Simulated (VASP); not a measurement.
# Li3Ag2B4 (P6/mmm) in VASP: relaxation of cell and atoms with PBE

Aim: the relaxation of cell and atoms of Li3Ag2B4 with PBE.

Program: VASP 6.6.1. These are calculated values, not measurements. Logs are shortened: lines on timing, memory, paths and dates and some standing lists are left out, and cuts for length are marked.

## 1. The cell of the first run

Symmetry: P6/mmm, No. 191, hexagonal system. Conventional cell: a = 7.716 Å, b = 7.716 Å, c = 4.280 Å, α = 90.00°, β = 90.00°, γ = 120.00°. Within 2.9 Å of Li (site symmetry mmm) lie 2 B at 2.23 Å. Ag (site symmetry 6mm) has 2 Ag at 2.14 Å within 2.8 Å. Within 2.8 Å of B (site symmetry -6m2) lie 2 B at 2.14 Å. Within 2.8 Å of B (site symmetry -6m2) lie 2 B at 2.14 Å and 3 Li at 2.23 Å.

The cell was generated, and may not be a known phase.

## 2. Relaxation of cell and atoms, PBE

Input file INCAR:

```
SYSTEM = Li3Ag2B4
ALGO = Fast ; EDIFF = 1E-6
EDIFFG = -0.01 ; ENCUT = 600
GGA = PE ; IBRION = 2
ISIF = 3 ; ISMEAR = 0
LASPH = .TRUE. ; LCHARG = .FALSE.
LREAL = .FALSE. ; LWAVE = .FALSE.
NELM = 80 ; NSW = 100
PREC = Accurate ; SIGMA = 0.1
```

Input file KPOINTS:

```
k-points
0
G
  6 6 10
  0 0 0
```

Input file POSCAR:

```
Li3Ag2B4
1.0
    7.7163677106      0.0000000000      0.0000000000
   -3.8581838553      6.6825704623      0.0000000000
    0.0000000000      0.0000000000      4.2798583533
Li Ag B
3 2 4
Direct
    0.5000000000      0.0000000000      0.5000000000
    0.0000000000      0.5000000000      0.5000000000
    0.5000000000      0.5000000000      0.5000000000
    0.0000000000      0.0000000000      0.7500421792
    0.0000000000      0.0000000000      0.2499578208
    0.3333333333      0.6666666667      0.0000000000
    0.6666666667      0.3333333333      0.0000000000
    0.3333333333      0.6666666667      0.5000000000
    0.6666666667      0.3333333333      0.5000000000
```

Potentials or basis: VASP PAW PBE potentials, release 64 (Li_sv, Ag, B).

Run with:

```console
$ cat potpaw_PBE.64/Li_sv/POTCAR potpaw_PBE.64/Ag/POTCAR potpaw_PBE.64/B/POTCAR > POTCAR
$ mpirun -np 1 vasp_std > vasp.out
```

OUTCAR:

```text
SYSTEM = Li3Ag2B4
   EDIFF = 1E-6
   EDIFFG = -0.01
   ENCUT = 600
   GGA = PE
   IBRION = 2
   ISIF = 3
   ISMEAR = 0
   LASPH = .TRUE.
   LREAL = .FALSE.
   NELM = 80
   NSW = 100
   PREC = Accurate

 ion  position               nearest neighbor table
   1  0.500  0.000  0.500-   8 2.23   9 2.23
   2  0.000  0.500  0.500-   8 2.23   9 2.23
   3  0.500  0.500  0.500-   8 2.23   9 2.23
   4  0.000  0.000  0.750-   5 2.14   5 2.14
   5  0.000  0.000  0.250-   4 2.14   4 2.14
   6  0.333  0.667  0.000-   8 2.14   8 2.14
   7  0.667  0.333  0.000-   9 2.14   9 2.14
   8  0.333  0.667  0.500-   6 2.14   6 2.14   1 2.23   2 2.23   3 2.23
   9  0.667  0.333  0.500-   7 2.14   7 2.14   1 2.23   2 2.23   3 2.23

  LATTYP: Found a hexagonal cell.
 ALAT       =     7.7163677106
 C/A-ratio  =     0.5546467605

  Lattice vectors:

 A1 = (   7.7163677106,   0.0000000000,   0.0000000000)
 A2 = (  -3.8581838553,   6.6825704623,   0.0000000000)
 A3 = (   0.0000000000,   0.0000000000,   4.2798583533)

Analysis of symmetry for initial positions (statically):
=====================================================================
 Subroutine PRICEL returns:
 Original cell was already a primitive cell.

 Routine SETGRP: Setting up the symmetry group for a
 hexagonal supercell.

 Subroutine GETGRP returns: Found 24 space group operations
 (whereof 24 operations were pure point group operations)
 out of a pool of 24 trial point group operations.

The static configuration has the point symmetry D_6h.

Analysis of symmetry for dynamics (positions and initial velocities):
=====================================================================
 Subroutine PRICEL returns:
 Original cell was already a primitive cell.

 Routine SETGRP: Setting up the symmetry group for a
 hexagonal supercell.

 Subroutine GETGRP returns: Found 24 space group operations
 (whereof 24 operations were pure point group operations)
 out of a pool of 24 trial point group operations.

The dynamic configuration has the point symmetry D_6h.

 Subroutine INISYM returns: Found 24 space group operations
 (whereof 24 operations are pure point group operations),
 and found     1 'primitive' translations

----------------------------------------------------------------------------------------

                                     Primitive cell

  volume of cell :     220.6916

  direct lattice vectors                    reciprocal lattice vectors
     7.716367711  0.000000000  0.000000000     0.129594654  0.074821508  0.000000000
    -3.858183855  6.682570462  0.000000000     0.000000000  0.149643016  0.000000000
     0.000000000  0.000000000  4.279858353     0.000000000  0.000000000  0.233652593

  length of vectors
     7.716367711  7.716367711  4.279858353     0.149643016  0.149643016  0.233652593

  position of ions in fractional coordinates (direct lattice)
     0.500000000  0.000000000  0.500000000
     0.000000000  0.500000000  0.500000000
     0.500000000  0.500000000  0.500000000
     0.000000000  0.000000000  0.750042179
     0.000000000  0.000000000  0.249957821
     0.333333333  0.666666667  0.000000000
     0.666666667  0.333333333  0.000000000
     0.333333333  0.666666667  0.500000000
     0.666666667  0.333333333  0.500000000

  ion indices of the primitive-cell ions
   primitive index   ion index
                 1           1
                 2           2
                 3           3
                 4           4
                 5           5
                 6           6
                 7           7
                 8           8
                 9           9

----------------------------------------------------------------------------------------

 KPOINTS: k-points

Automatic generation of k-mesh.
 Grid dimensions read from file:
 generate k-points for:    6    6   10

 Generating k-lattice:

  Cartesian coordinates                     Fractional coordinates (reciprocal lattice)
     0.021599109  0.012470251  0.000000000     0.166666667  0.000000000  0.000000000
     0.000000000  0.024940503  0.000000000     0.000000000  0.166666667  0.000000000
     0.000000000  0.000000000  0.023365259     0.000000000  0.000000000  0.100000000

  Length of vectors
     0.024940503  0.024940503  0.023365259

  Shift w.r.t. Gamma in fractional coordinates (k-lattice)
     0.000000000  0.000000000  0.000000000

 Subroutine IBZKPT returns following result:
 ===========================================

 Found     42 irreducible k-points:

 Following reciprocal coordinates:
            Coordinates               Weight
  0.000000  0.000000  0.000000      1.000000
  0.166667  0.000000  0.000000      6.000000
  0.333333 -0.000000  0.000000      6.000000
  0.500000 -0.000000  0.000000      3.000000
  0.166667  0.166667  0.000000      6.000000
  0.333333  0.166667  0.000000     12.000000
[... 16 lines left out ...]
  0.166667  0.000000  0.300000     12.000000
  0.333333 -0.000000  0.300000     12.000000
 [... further k-points ...]
   k-points           NKPTS =     42   k-points in BZ     NKDIM =     42   number of bands    NBANDS=     26
   number of dos      NEDOS =    301   number of ions     NIONS =      9
   total plane-waves  NPLWV = 147456
   dimension x,y,z NGX =    64 NGY =   64 NGZ =   36
   dimension x,y,z NGXF=   128 NGYF=  128 NGZF=   72
   ions per type =               3   2   4
   NGX,Y,Z   is equivalent  to a cutoff of  13.79, 13.79, 13.98 a.u.
   NGXF,Y,Z  is equivalent  to a cutoff of  27.58, 27.58, 27.97 a.u.
 SYSTEM =  Li3Ag2B4
   PREC   = accura    normal or accurate (medium, high low for compatibility)
   ISTART =      0    job   : 0-new  1-cont  2-samecut
   ICHARG =      2    charge: 1-file 2-atom 10-const
   ISPIN  =      1    spin polarized calculation?
   LNONCOLLINEAR =      F non collinear calculations
   LSORBIT =      F    spin-orbit coupling
   LASPH  =      T    aspherical Exc in radial PAW
   ENCUT  =  600.0 eV  44.10 Ry    6.64 a.u.  15.41 15.41  8.55*2*pi/ulx,y,z
   NELM   =     80;   NELMIN=  2; NELMDL= -5     # of ELM steps
   EDIFF  = 0.1E-05   stopping-criterion for ELM
   LREAL  =      F    real-space projection
   EDIFFG = -.1E-01   stopping-criterion for IOM
   NSW    =    100    number of steps for IOM
   IBRION =      2    ionic relax: 0-MD 1-quasi-New 2-CG
   NFREE  =      1    steps in history (QN), initial steepest desc. (CG)
   ISIF   =      3    stress and relaxation
   ISYM   =      2    0-nonsym 1-usesym 2-fastsym
   POTIM  = 0.5000    time-step for ionic-motion
   TEBEG  =    0.0;   TEEND  =   0.0 temperature during run
   PSTRESS=    0.0 pullay stress
   NELECT =      43.0000    total number of electrons
   NUPDOWN=      -1.0000    fix difference up-down
   EMIN   =  10.00;   EMAX   =-10.00  energy-range for DOS
   EFERMI =   0.00;   METHOD = LEGACY
   ISMEAR =     0;   SIGMA  =   0.10  broadening in eV -4-tet -1-fermi 0-gaus
   EFERMI_NEDOS =   21; number of points for ismear=-14 and -15
   IALGO  =     68    algorithm
   IMIX   =      4    mixing-type and parameters
     AMIX     =   0.40;   BMIX     =  1.00
     AMIX_MAG =   1.60;   BMIX_MAG =  1.00
  volume/ion in A,a.u.               =      24.52       165.48
  Fermi-wavevector in a.u.,A,eV,Ry     =   0.949079  1.793499 12.255461  0.900751
  Thomas-Fermi vector in A             =   2.077328
   LORBIT       =      0    0 simple, 1 ext, 2 COOP (PROOUT), +10 PAW based schemes
   GGA     = PE    functional components
   LHFCALC =     F    Hartree Fock is set to
   AEXX    =    0.0000 exact exchange contribution
   IVDW    =     0    specifies the selected vdW correction
   LEPSILON=     F    determine dielectric tensor
   LRPA    =     F    only Hartree local field effects (RPA)
 conjugate gradient relaxation of ions
 non-spin polarized calculation
 RMM-DIIS sequential band-by-band and
 Gauss-broadening in eV      SIGMA  =   0.10
  energy-cutoff  :      600.00
  volume of cell :      220.69
 maximum number of plane-waves:      7409
 NGX is ok and might be reduce to    64

--------------------------------------- Ionic step        1  -------------------------------------------

 number of electron      42.9999988 magnetization

 Free energy of the ion-electron system (eV)
  ---------------------------------------------------
  ext. energy  EPLUGINS =         0.00000000
  ---------------------------------------------------
  free energy    TOTEN  =       -22.14076294 eV

  energy without entropy =      -22.12820672  energy(sigma->0) =      -22.13448483

------------------------ aborting loop EDIFF was not reached (unconverged)  ----------------------------

  FORCE on cell =-STRESS in cart. coord.  units (eV):
  Direction    XX          YY          ZZ          XY          YZ          ZX
  --------------------------------------------------------------------------------------
  -------------------------------------------------------------------------------------
  Total        0.1257204      0.1257204     -2.9855800      0.0000000      0.0000000      0.0000000
  in kB        0.9127055      0.9127055    -21.6747169      0.0000000      0.0000000      0.0000000
  external PRESSURE =      -6.6164353 kB  Pullay stress =       0.0000000 kB

 VOLUME and BASIS-vectors are now :
 -----------------------------------------------------------------------------
  energy-cutoff  :      600.00
  volume of cell :      220.69
      direct lattice vectors                 reciprocal lattice vectors
     7.716367711  0.000000000  0.000000000     0.129594654  0.074821508  0.000000000
    -3.858183855  6.682570462  0.000000000     0.000000000  0.149643016  0.000000000
     0.000000000  0.000000000  4.279858353     0.000000000  0.000000000  0.233652593
[... 101 lines left out ...]
  FREE ENERGIE OF THE ION-ELECTRON SYSTEM (eV)
  ---------------------------------------------------
  free  energy   TOTEN  =       -22.2368094866 eV

  energy  without entropy=      -22.2131513232  energy(sigma->0) =      -22.22498040

[... ionic steps 4 to 17 ...]

--------------------------------------- Ionic step       18  -------------------------------------------

 number of electron      43.0000018 magnetization

------------------------ aborting loop because EDIFF is reached ----------------------------------------

  FORCE on cell =-STRESS in cart. coord.  units (eV):
  Direction    XX          YY          ZZ          XY          YZ          ZX
  --------------------------------------------------------------------------------------
  -------------------------------------------------------------------------------------
  Total        0.0238676      0.0238676      0.0218936      0.0000000      0.0000000     -0.0000000
  in kB        0.1770786      0.1770786      0.1624333      0.0000000      0.0000000     -0.0000000
  external PRESSURE =       0.1721968 kB  Pullay stress =       0.0000000 kB
[... 71 lines left out ...]
  energy  without entropy=      -22.2223993444  energy(sigma->0) =      -22.23386827

--------------------------------------- Ionic step       20  -------------------------------------------

 number of electron      43.0000018 magnetization

 Free energy of the ion-electron system (eV)
  ---------------------------------------------------
  ext. energy  EPLUGINS =         0.00000000
  ---------------------------------------------------
  free energy    TOTEN  =       -22.24543790 eV

  energy without entropy =      -22.22257914  energy(sigma->0) =      -22.23400852

 E-fermi :   0.3082     XC(G=0):  -7.3444

 val. band max:        0.2952703713   @ k =   0.3333   0.3333   0.4000
 cond. band min:       0.3239361902   @ k =   0.5000  -0.0000   0.5000
 fundamental gap:      0.0286658189
 Fermi energy:         0.3082077558

 k-point     1 :       0.0000    0.0000    0.0000
  band No.  band energies     occupation
      1     -45.6893      2.00000
      2     -45.6887      2.00000
      3     -45.6887      2.00000
      4      -8.5167      2.00000
      5      -7.5463      2.00000
      6      -7.3943      2.00000
[... 685 lines left out ...]
     25       2.4478      0.00000
     26       2.7945      0.00000

 [... further k-points ...]

------------------------ aborting loop because EDIFF is reached ----------------------------------------

  FORCE on cell =-STRESS in cart. coord.  units (eV):
  Direction    XX          YY          ZZ          XY          YZ          ZX
  --------------------------------------------------------------------------------------
  -------------------------------------------------------------------------------------
  Total        0.0241094      0.0241094     -0.0240224      0.0000000      0.0000000     -0.0000000
  in kB        0.1788513      0.1788513     -0.1782062      0.0000000      0.0000000     -0.0000000
  external PRESSURE =       0.0598321 kB  Pullay stress =       0.0000000 kB
[... 24 lines left out ...]
  FREE ENERGIE OF THE ION-ELECTRON SYSTEM (eV)
  ---------------------------------------------------
  free  energy   TOTEN  =       -22.2454378961 eV

  energy  without entropy=      -22.2225791352  energy(sigma->0) =      -22.23400852

 reached required accuracy - stopping structural energy minimisation
```

Run time: 43 min. Hardware: 1 thread of Intel Xeon 6975P-C (Granite Rapids), shared host; peak memory 0.62 GiB.

What came out:

```yaml
Free_energy: -22.2454 eV
Relaxed_volume: 24.00 Å³/atom
Relaxed_cell: a = 7.754 Å, b = 7.754 Å, c = 4.148 Å, α = 90.00°, β = 90.00°, γ = 120.00°
Space_group_after_relaxing_to_0.1_Å: P6/mmm (No. 191)
Energy_gained_by_relaxing: 11.6 meV/atom
Ionic_steps: 20
Pressure_after_relaxing: 0.0 GPa
Largest_force_after_relaxing: 0.008 eV/Å
Band_gap_on_the_k_mesh: zero (an odd number of electrons rules out a gap without spin polarisation)
```

Forces in eV/Å, atoms in the order of the input:
```
Li   0.000  0.000  0.000
Li   0.000  0.000  0.000
Li   0.000  0.000  0.000
Ag   0.000  0.000  0.008
Ag   0.000  0.000 -0.008
B    0.000  0.000  0.000
B    0.000  0.000  0.000
B    0.000  0.000  0.000
B    0.000  0.000  0.000
```

The path:
```csv
step,energy change (eV),largest force (eV/Å),pressure (GPa),volume (Å³)
1,0.0000,0.0051,-0.66,220.69
2,-0.0958,0.0400,-0.09,217.45
3,-0.0960,0.0408,-0.09,217.38
4,-0.0960,0.2801,-0.09,217.46
5,-0.0962,0.1128,-0.08,217.42
6,-0.0965,0.0577,-0.08,217.39
7,-0.0970,0.1100,-0.08,217.31
8,-0.0970,0.4502,-0.10,217.14
9,-0.0971,0.2679,-0.09,217.23
10,-0.0973,0.2680,-0.09,217.21
11,-0.0977,0.2661,-0.09,217.14
12,-0.0984,0.2624,-0.10,217.01
13,-0.1002,0.2544,-0.13,216.76
14,-0.1035,0.2380,-0.10,216.24
15,-0.0957,0.1989,0.59,215.19
16,-0.1042,0.2319,-0.04,216.06
17,-0.1044,0.2262,0.05,215.91
18,-0.1044,0.2279,0.02,215.95
19,-0.1046,0.1369,0.00,215.99
20,-0.1047,0.0078,0.01,215.98
```

Final structure:
```cif
data_structure
_symmetry_space_group_name_H-M 'P 1'
_symmetry_Int_Tables_number 1
_cell_length_a 7.7540
_cell_length_b 7.7540
_cell_length_c 4.1478
_cell_angle_alpha 90.000
_cell_angle_beta 90.000
_cell_angle_gamma 120.000
_cell_volume 215.98
loop_
_atom_site_label
_atom_site_type_symbol
_atom_site_fract_x
_atom_site_fract_y
_atom_site_fract_z
_atom_site_occupancy
Li1 Li 0.50000 0.00000 0.50000 1
Li2 Li 0.00000 0.50000 0.50000 1
Li3 Li 0.50000 0.50000 0.50000 1
Ag1 Ag 0.00000 0.00000 0.75005 1
Ag2 Ag 0.00000 0.00000 0.24995 1
B1 B 0.33333 0.66667 0.00000 1
B2 B 0.66667 0.33333 0.00000 1
B3 B 0.33333 0.66667 0.50000 1
B4 B 0.66667 0.33333 0.50000 1
```

Caveat: the cutoff is under 1.25 times the usual one of these potentials, so pressure, stress and relaxed cells hold a basis-set (Pulay) error; an odd number of electrons without spin polarisation forces a metal; a magnetic or distorted state may lie lower.

The gap in the log of VASP goes by the Fermi energy; the results here count the filled bands.